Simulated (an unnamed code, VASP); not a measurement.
# Mg: VASP beside the unnamed code

Contents of INCAR:

```
PREC     = Accurate       # precision mode
ENCUT    = 520            # plane-wave cutoff, eV
EDIFF    = 1E-6           # SCF threshold, eV
ISMEAR   = -1             # smearing method
SIGMA    = 0.1            # smearing width, eV
LREAL    = F              # projectors in reciprocal space
LASPH    = T              # aspherical terms in the spheres
NELM     = 60             # most SCF steps
ALGO     = Normal         # electronic algorithm
ISIF     = 2              # what is computed and relaxed
LWAVE    = F              # write WAVECAR
LCHARG   = T              # write CHGCAR
GGA      = CA             # functional
LELF     = T              # ELF
LVHAR    = T            
NBANDS   = 7              # bands
```

KPOINTS

```
regular mesh
0
Gamma
  14 14 14
```

Contents of POSCAR:

```
Mg
1.0
   -1.7771051713      1.7771051713      1.7771051713
    1.7771051713     -1.7771051713      1.7771051713
    1.7771051713      1.7771051713     -1.7771051713
Mg
1
Direct
    0.0000000000      0.0000000000      0.0000000000
```

Input for the unnamed code:

```yaml
crystal:
  lattice:
    - [-1.7771051713, 1.7771051713, 1.7771051713]
    - [1.7771051713, -1.7771051713, 1.7771051713]
    - [1.7771051713, 1.7771051713, -1.7771051713]
  atoms:
    - { symbol: Mg, position: [0.0, 0.0, 0.0] }
hamiltonian:
  xc: lda
  pseudopotentials:
    kind: paw
    paw:
      Mg: "pseudopotentials/Mg.paw"
basis:
  ecutwfc: 420
  fft_grid_basis: typed
kpoints:
  mp_grid: { grid: [14, 14, 14], shift: [0, 0, 0] }
magnetization:
  spin_polarized: false
scf:
  occupations: { method: fermi_dirac, width: 0.1 }
  lower_state_search: "off"
output:
  stress: true
```

Alike in both runs: task single point; functional LDA; k mesh 14 × 14 × 14; occupations fermi-dirac, width 0.1 eV; no spin polarisation.

|  | VASP | unnamed code |
| --- | --- | --- |
| version | VASP 6.6.1 | unnamed code |
| potentials or method | VASP PAW LDA potentials, release 64 (Mg), cutoff 520 eV | plane waves (420 eV) with PAW, scalar-relativistic |
| valence electrons in the cell | 2 | 10 |

```csv
,VASP,unnamed code,unnamed code less VASP
pressure (GPa),-1.7,-1.4,+0.32
```

LDA's correlation is that of Perdew and Zunger in VASP and of Perdew and Wang (1992) in the unnamed code. VASP's potentials hold 2 valence electrons a cell and the unnamed code's 10, so a difference there can come from the potentials and not from the codes.

Time and hardware:

|  | VASP | unnamed code |
| --- | --- | --- |
| wall time | not given | 0.67 s |
| run on | 1 core | 2 threads |
| processor | Intel Xeon 6975P-C | Arm Neoverse V2 |
| launch command | `mpirun -np 1 vasp_std > vasp.out` | not recorded |

Each time is that of a single run on a host shared with other jobs, which can slow it. A time includes anything else that the run computed. The unnamed code was a development build. These times show the scale of the cost.
